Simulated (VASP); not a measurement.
# Hf3Si2O (P6/mmm) in VASP: notebook, part 2 of 2

VASP 6.6.1.

**3. Single point, PBE**

This run uses another cell than the first one, of 17.37 Å³/atom.

INCAR

```
PREC = Accurate
ENCUT = 520
EDIFF = 1E-6
ISMEAR = 0
SIGMA = 0.1
LREAL = F
LASPH = T
NELM = 100
ALGO = Normal
ISIF = 2
LWAVE = F
LCHARG = F
GGA = PE
NBANDS = 31
```

KPOINTS

```
regular mesh
0
Gamma
  6 6 4
```

POSCAR

```
Hf3Si2O
1.0
    5.3031502400      0.0000000000      0.0000000000
   -2.6515751200      4.5926628300      0.0000000000
    0.0000000000      0.0000000000      4.2781080600
Hf Si O
3 2 1
Direct
    0.5000000000      0.0000000000      0.5000000000
    0.0000000000      0.5000000000      0.5000000000
    0.5000000000      0.5000000000      0.5000000000
    0.3333333300      0.6666666700      0.0000000000
    0.6666666700      0.3333333300      0.0000000000
    0.0000000000      0.0000000000      0.0000000000
```

Potentials or basis: VASP PAW PBE potentials, release 64 (Hf_pv, Si, O).

On the command line:

```bash
$ cat potpaw_PBE.64/Hf_pv/POTCAR potpaw_PBE.64/Si/POTCAR potpaw_PBE.64/O/POTCAR > POTCAR
$ mpirun -np 1 vasp_std > vasp.out
```

OUTCAR:

```text
PREC = Accurate
   ENCUT = 520
   EDIFF = 1E-6
   ISMEAR = 0
   LREAL = F
   LASPH = T
   NELM = 100
   ISIF = 2
   GGA = PE

 ion  position               nearest neighbor table
   1  0.500  0.000  0.500-   4 2.63   5 2.63   4 2.63   5 2.63   2 2.65   3 2.65   3 2.65   2 2.65

   2  0.000  0.500  0.500-   4 2.63   5 2.63   4 2.63   5 2.63   3 2.65   3 2.65   1 2.65   1 2.65

   3  0.500  0.500  0.500-   4 2.63   5 2.63   4 2.63   5 2.63   2 2.65   2 2.65   1 2.65   1 2.65

   4  0.333  0.667  0.000-   2 2.63   2 2.63   1 2.63   1 2.63   3 2.63   3 2.63   5 3.06   5 3.06
                             5 3.06
   5  0.667  0.333  0.000-   2 2.63   2 2.63   1 2.63   1 2.63   3 2.63   3 2.63   4 3.06   4 3.06
                             4 3.06
   6  0.000  0.000  0.000-

  LATTYP: Found a hexagonal cell.
 ALAT       =     5.3031502400
 C/A-ratio  =     0.8067107033

  Lattice vectors:

 A1 = (   5.3031502400,   0.0000000000,   0.0000000000)
 A2 = (  -2.6515751200,   4.5926628300,   0.0000000000)
 A3 = (   0.0000000000,   0.0000000000,   4.2781080600)

Analysis of symmetry for initial positions (statically):
=====================================================================
 Subroutine PRICEL returns:
 Original cell was already a primitive cell.

 Routine SETGRP: Setting up the symmetry group for a
 hexagonal supercell.

 Subroutine GETGRP returns: Found 24 space group operations
 (whereof 24 operations were pure point group operations)
 out of a pool of 24 trial point group operations.

The static configuration has the point symmetry D_6h.

Analysis of symmetry for dynamics (positions and initial velocities):
=====================================================================
 Subroutine PRICEL returns:
 Original cell was already a primitive cell.

 Routine SETGRP: Setting up the symmetry group for a
 hexagonal supercell.

 Subroutine GETGRP returns: Found 24 space group operations
 (whereof 24 operations were pure point group operations)
 out of a pool of 24 trial point group operations.

The dynamic configuration has the point symmetry D_6h.

 Subroutine INISYM returns: Found 24 space group operations
 (whereof 24 operations are pure point group operations),
 and found     1 'primitive' translations

----------------------------------------------------------------------------------------

                                     Primitive cell

  volume of cell :     104.1958

  direct lattice vectors                    reciprocal lattice vectors
     5.303150240  0.000000000  0.000000000     0.188567164  0.108869303  0.000000000
    -2.651575120  4.592662830  0.000000000     0.000000000  0.217738605  0.000000000
     0.000000000  0.000000000  4.278108060     0.000000000  0.000000000  0.233748186

  length of vectors
     5.303150240  5.303150242  4.278108060     0.217738606  0.217738605  0.233748186

  position of ions in fractional coordinates (direct lattice)
     0.500000000  0.000000000  0.500000000
     1.000000000  0.500000000  0.500000000
     0.500000000  0.500000000  0.500000000
     0.333333330  0.666666670  0.000000000
     0.666666670  0.333333330  0.000000000
     0.000000000  0.000000000  0.000000000
[... 35 lines left out ...]

 Following reciprocal coordinates:
            Coordinates               Weight
  0.000000  0.000000  0.000000      1.000000
  0.166667  0.000000  0.000000      6.000000
  0.333333 -0.000000  0.000000      6.000000
  0.500000 -0.000000  0.000000      3.000000
  0.166667  0.166667  0.000000      6.000000
  0.333333  0.166667  0.000000     12.000000
[... 13 lines left out ...]
  0.333333  0.166667  0.500000     12.000000
  0.333333  0.333333  0.500000      2.000000
   k-points           NKPTS =     21   k-points in BZ     NKDIM =     21   number of bands    NBANDS=     31
   number of dos      NEDOS =    301   number of ions     NIONS =      6
   total plane-waves  NPLWV =  51200
   dimension x,y,z NGX =    40 NGY =   40 NGZ =   32
   dimension x,y,z NGXF=    80 NGYF=   80 NGZF=   64
   ions per type =               3   2   1
   NGX,Y,Z   is equivalent  to a cutoff of  12.54, 12.54, 12.44 a.u.
   NGXF,Y,Z  is equivalent  to a cutoff of  25.08, 25.08, 24.87 a.u.
 SYSTEM =  unknown system
   PREC   = accura    normal or accurate (medium, high low for compatibility)
   ISTART =      0    job   : 0-new  1-cont  2-samecut
   ICHARG =      2    charge: 1-file 2-atom 10-const
   ISPIN  =      1    spin polarized calculation?
   LNONCOLLINEAR =      F non collinear calculations
   LSORBIT =      F    spin-orbit coupling
   LASPH  =      T    aspherical Exc in radial PAW
   ENCUT  =  520.0 eV  38.22 Ry    6.18 a.u.   9.86  9.86  7.95*2*pi/ulx,y,z
   NELM   =    100;   NELMIN=  2; NELMDL= -5     # of ELM steps
   EDIFF  = 0.1E-05   stopping-criterion for ELM
   LREAL  =      F    real-space projection
   EDIFFG = 0.1E-04   stopping-criterion for IOM
   NSW    =      0    number of steps for IOM
   IBRION =     -1    ionic relax: 0-MD 1-quasi-New 2-CG
   NFREE  =      0    steps in history (QN), initial steepest desc. (CG)
   ISIF   =      2    stress and relaxation
   ISYM   =      2    0-nonsym 1-usesym 2-fastsym
   POTIM  = 0.5000    time-step for ionic-motion
   TEBEG  =    0.0;   TEEND  =   0.0 temperature during run
   PSTRESS=    0.0 pullay stress
   NELECT =      44.0000    total number of electrons
   NUPDOWN=      -1.0000    fix difference up-down
   EMIN   =  10.00;   EMAX   =-10.00  energy-range for DOS
   EFERMI =   0.00;   METHOD = LEGACY
   ISMEAR =     0;   SIGMA  =   0.10  broadening in eV -4-tet -1-fermi 0-gaus
   EFERMI_NEDOS =   21; number of points for ismear=-14 and -15
   IALGO  =     38    algorithm
   IMIX   =      4    mixing-type and parameters
     AMIX     =   0.40;   BMIX     =  1.00
     AMIX_MAG =   1.60;   BMIX_MAG =  1.00
  volume/ion in A,a.u.               =      17.37       117.19
  Fermi-wavevector in a.u.,A,eV,Ry     =   1.228219  2.320996 20.524671  1.508521
  Thomas-Fermi vector in A             =   2.363152
   LORBIT       =      0    0 simple, 1 ext, 2 COOP (PROOUT), +10 PAW based schemes
   GGA     = PE    functional components
   LHFCALC =     F    Hartree Fock is set to
   AEXX    =    0.0000 exact exchange contribution
   IVDW    =     0    specifies the selected vdW correction
   LEPSILON=     F    determine dielectric tensor
   LRPA    =     F    only Hartree local field effects (RPA)
 non-spin polarized calculation
 Gauss-broadening in eV      SIGMA  =   0.10
  energy-cutoff  :      520.00
  volume of cell :      104.20
 maximum number of plane-waves:      2826
 NGX is ok and might be reduce to    40

 number of electron      43.9999998 magnetization

 Free energy of the ion-electron system (eV)
  ---------------------------------------------------
  ext. energy  EPLUGINS =         0.00000000
  ---------------------------------------------------
  free energy    TOTEN  =       -40.22655160 eV

  energy without entropy =      -40.18978289  energy(sigma->0) =      -40.20816724

 E-fermi :   5.3588     XC(G=0): -10.9900

 val. band max:        5.3570903369   @ k =   0.3333   0.1667   0.5000
 cond. band min:       5.3646155837   @ k =   0.3333  -0.0000   0.0000
 fundamental gap:      0.0075252468
 Fermi energy:         5.3588487068

 k-point     1 :       0.0000    0.0000    0.0000
  band No.  band energies     occupation
      1     -26.2302      2.00000
      2     -25.3591      2.00000
      3     -25.3591      2.00000
      4     -24.9540      2.00000
      5     -24.5303      2.00000
      6     -24.5302      2.00000
[... 703 lines left out ...]
     30       8.3536      0.00000
     31       8.3536      0.00000

------------------------ aborting loop because EDIFF is reached ----------------------------------------

  FORCE on cell =-STRESS in cart. coord.  units (eV):
  Direction    XX          YY          ZZ          XY          YZ          ZX
  --------------------------------------------------------------------------------------
  -------------------------------------------------------------------------------------
  Total       17.3431857     17.3431858     12.8336727      0.0000000     -0.0000000      0.0000000
  in kB      266.6792430    266.6792432    197.3382611      0.0000000     -0.0000000      0.0000000
  external PRESSURE =     243.5655824 kB  Pullay stress =       0.0000000 kB

 VOLUME and BASIS-vectors are now :
 -----------------------------------------------------------------------------
  energy-cutoff  :      520.00
  volume of cell :      104.20
      direct lattice vectors                 reciprocal lattice vectors
     5.303150240  0.000000000  0.000000000     0.188567164  0.108869303  0.000000000
    -2.651575120  4.592662830  0.000000000     0.000000000  0.217738605  0.000000000
     0.000000000  0.000000000  4.278108060     0.000000000  0.000000000  0.233748186

 POSITION                                       TOTAL-FORCE (eV/Angst)
 -----------------------------------------------------------------------------------
      2.65158      0.00000      2.13905        -0.000000      0.000000      0.000000
     -1.32579      2.29633      2.13905        -0.000000      0.000000      0.000000
      1.32579      2.29633      2.13905        -0.000000      0.000000      0.000000
     -0.00000      3.06178      0.00000         0.000000      0.000000      0.000000
      2.65158      1.53089      0.00000         0.000000     -0.000000     -0.000000
      0.00000      0.00000      0.00000        -0.000000      0.000000      0.000000
 -----------------------------------------------------------------------------------
    total drift:                               -0.000000      0.000000     -0.000000

  FREE ENERGIE OF THE ION-ELECTRON SYSTEM (eV)
  ---------------------------------------------------
  free  energy   TOTEN  =       -40.2265515952 eV

  energy  without entropy=      -40.1897828905  energy(sigma->0) =      -40.20816724
```

Run time: 38 s. Hardware: 1 thread of Intel Xeon 6975P-C (Granite Rapids), shared host; peak memory 0.24 GiB.

Results:

- Free energy: -40.2266 eV
- Pressure: 24.4 GPa
- Band gap on the k mesh: zero (bands 22 and 23 overlap by 1.38 eV)

Stress tensor (GPa, compression positive):
```
26.67  0.00  0.00
 0.00 26.67  0.00
 0.00  0.00 19.73
```

Caveat: the k points lie up to 0.37 Å⁻¹ apart, too coarse for converged energies and pressures of a metal; spin-orbit coupling is left out, which moves the levels of the heavy elements.

**4. Single point, PBE**

INCAR

```
  ALGO = Normal
  EDIFF = 1E-6
  ENCUT = 520
  GGA = PE
  ISIF = 2
  ISMEAR = 0
  LASPH = T
  LCHARG = F
  LREAL = F
  LWAVE = F
  NBANDS = 31
  NELM = 60
  PREC = Accurate
  SIGMA = 0.1
```

KPOINTS

```
k-points
0
Gamma
  6 6 4
```

POSCAR

```
Hf3Si2O
1.0
    6.4517447721      0.0000000000      0.0000000000
   -3.2258723860      5.5873748713      0.0000000000
    0.0000000000      0.0000000000      3.7179562061
Hf Si O
3 2 1
Direct
    0.5000000000      0.0000000000      0.5000000000
    0.0000000000      0.5000000000      0.5000000000
    0.5000000000      0.5000000000      0.5000000000
    0.3333333333      0.6666666667      0.0000000000
    0.6666666667      0.3333333333      0.0000000000
    0.0000000000      0.0000000000      0.0000000000
```

On the command line:

```bash
$ cat potpaw_PBE.64/Hf_pv/POTCAR potpaw_PBE.64/Si/POTCAR potpaw_PBE.64/O/POTCAR > POTCAR
$ mpirun -np 1 vasp_std > vasp.out
```

It took 54 s on 1 thread of Intel Xeon 6975P-C (Granite Rapids), shared host; peak memory 0.28 GiB.

The run converged. Its results:

```yaml
Free_energy: -43.3641 eV
Pressure: -0.3 GPa
Band_gap_on_the_k_mesh: zero (bands 22 and 23 overlap by 0.93 eV)
```

Stress tensor (GPa, compression positive):
```
-0.37  0.00  0.00
 0.00 -0.37  0.00
 0.00  0.00 -0.06
```

Levels at points of the mesh, in eV from the Fermi level:
| k point | band 19 | band 20 | band 21 | band 22 | band 23 | band 24 | band 25 | band 26 |
| --- | --- | --- | --- | --- | --- | --- | --- | --- |
| (0.00, 0.00, 0.00) | -0.58 | -0.50 | -0.50 | -0.27 | 0.89 | 0.89 | 1.14 | 1.14 |
| (0.50, 0.00, 0.00) | -0.96 | -0.92 | -0.80 | -0.32 | 0.08 | 0.96 | 1.44 | 1.50 |
| (0.00, 0.00, 0.50) | -1.07 | -0.79 | -0.79 | -0.34 | -0.34 | 1.04 | 1.87 | 1.87 |
| (0.50, 0.00, 0.50) | -1.32 | -0.31 | -0.31 | 0.00 | 0.34 | 0.89 | 1.13 | 1.66 |

Caveat: the k points lie up to 0.42 Å⁻¹ apart, too coarse for converged energies and pressures of a metal; spin-orbit coupling is left out, which moves the levels of the heavy elements.

**5. The runs side by side**

| cell | k mesh | gap on the mesh (eV) | pressure (GPa) |
| --- | --- | --- | --- |
| a = 6.452, b = 6.452, c = 3.718 Å, angles 90.0, 90.0, 120.0°, 6 atoms | 3 × 3 × 6 | none | -0.3 |
| a = 5.303, b = 5.303, c = 4.278 Å, angles 90.0, 90.0, 120.0°, 6 atoms | 6 × 6 × 4 | none | 24.4 |
| a = 6.452, b = 6.452, c = 3.718 Å, angles 90.0, 90.0, 120.0°, 6 atoms | 6 × 6 × 4 | none | -0.3 |

Alike in all rows: task single point; level PBE; potentials or basis VASP PAW PBE potentials, release 64 (Hf_pv, Si, O); no spin polarisation; cutoff (eV) 520; smearing gaussian 0.1 eV.

Caveats: all runs use coarse meshes; spin-orbit coupling is left out, which moves the levels of the heavy elements.

Absolute energies hang on the potentials; compare differences alone.

The gap in the log of VASP goes by the Fermi energy; the results here count the filled bands.